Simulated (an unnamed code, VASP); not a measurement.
**One calculation of NaLi5, two programs**

```xyz
12
Lattice="0.0000 0.0000 4.9377 5.9218 0.0000 0.0000 0.0000 10.2568 0.0000" Properties=species:S:1:pos:R:3 pbc="T T T"
Na    0.0000    0.0000    0.0000
Na    2.9609    5.1284    0.0000
Li    5.9218    3.4189    0.0000
Li    2.9609    8.5473    0.0000
Li    2.9609    1.7095    0.0000
Li    5.9218    6.8379    0.0000
Li    5.9218    5.1284    2.4688
Li    2.9609    0.0000    2.4688
Li    1.4804    2.5642    2.4688
Li    4.4413    7.6926    2.4688
Li    4.4413    2.5642    2.4688
Li    1.4804    7.6926    2.4688
```

Alike in both runs: task single point; functional PBE; k mesh 4 × 4 × 2; occupations gaussian, width 0.2 eV; no spin polarisation.

|  | VASP | unnamed code |
| --- | --- | --- |
| version | VASP 6.6.1 | unnamed code |
| potentials or method | VASP PAW PBE potentials, release 64 (Na_pv, Li_sv) | scalar-relativistic, plane waves, PAW |
| plane-wave cutoff (eV) | 520 | 420 |
| valence electrons in the cell | 44 | 48 |

|  | VASP | unnamed code | unnamed code less VASP |
| --- | --- | --- | --- |
| gap on the k mesh at the Fermi level (eV) | none | none | - |
| rms of the force components (eV/Å) | 0.006 | 0.006 | 0.0000 |

Atom by atom the forces differ by 0.000 eV/Å (rms over components). A gap of «none» marks a metal or a gap that the smearing closes. VASP's potentials hold 44 valence electrons a cell and the unnamed code's 48, so a difference there can come from the potentials and not from the codes.

Noted on VASP's run: the cutoff is under 1.25 times that of the potentials, so the pressure is a little rough.

How long it took:

- unnamed code: 3 s of wall time on 4 threads of an Arm Neoverse V1, started by `dft run input.yaml --threads 4 --pin off --max-ram 8192MiB --backend cpu --events-out ev --progress --plain --runs-dir out`.

Each time is that of a single run on a host shared with other jobs, which can slow it. A run may also have computed things that aren't shown. The unnamed code was a development build. These times show the scale of the cost.
